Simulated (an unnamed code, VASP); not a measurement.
One calculation of CaO, two programs

Contents of INCAR:

```
ALGO = Normal
EDIFF = 1E-6
ENCUT = 600
GGA = PE
GGA_COMPAT = F
ISIF = 2
ISMEAR = 0
LASPH = T
LCHARG = T
LELF = T
LREAL = F
LVHAR = T
LWAVE = F
NBANDS = 15
NELM = 120
PREC = Accurate
SIGMA = 0.01
```

KPOINTS

```
k-points
0
Gamma
  6 6 6
```

File POSCAR:

```
CaO
1.0
    0.0000000000      2.4065000000      2.4065000000
    2.4065000000      0.0000000000      2.4065000000
    2.4065000000      2.4065000000      0.0000000000
Ca O
1 1
Direct
    0.0000000000      0.0000000000      0.0000000000
    0.5000000000      0.5000000000      0.5000000000
```

Input for the unnamed code:

```yaml
crystal:
  lattice:
    - [0.0, 2.4065, 2.4065]
    - [2.4065, 0.0, 2.4065]
    - [2.4065, 2.4065, 0.0]
  atoms:
    - { symbol: Ca, position: [0.0, 0.0, 0.0] }
    - { symbol: O, position: [0.5, 0.5, 0.5] }
basis:
  ecutwfc: 510.0
kpoints:
  mp_grid:
    grid: [6, 6, 6]
    shift: [0.0, 0.0, 0.0]
hamiltonian:
  xc: pbe
  pseudopotentials:
    kind: paw
scf:
  max_iter: 100
  convergence:
    dr2_threshold: 1.0e-08
  occupations:
    method: fixed
output:
  eigenvalues: true
```

Alike in both runs: task single point; functional PBE; k mesh 6 × 6 × 6; no spin polarisation.

|  | VASP | unnamed code |
| --- | --- | --- |
| version | VASP 6.6.1 | unnamed code |
| potentials or method | VASP PAW PBE potentials, release 64 (Ca_sv, O), cutoff 600 eV | plane waves, PAW |
| occupations | gaussian, width 0.01 eV | fixed |
| valence electrons in the cell | 16 | 16 |

```csv
,VASP,unnamed code,unnamed code less VASP
gap on the k mesh at the Fermi level (eV),3.64,3.66,+0.018
```
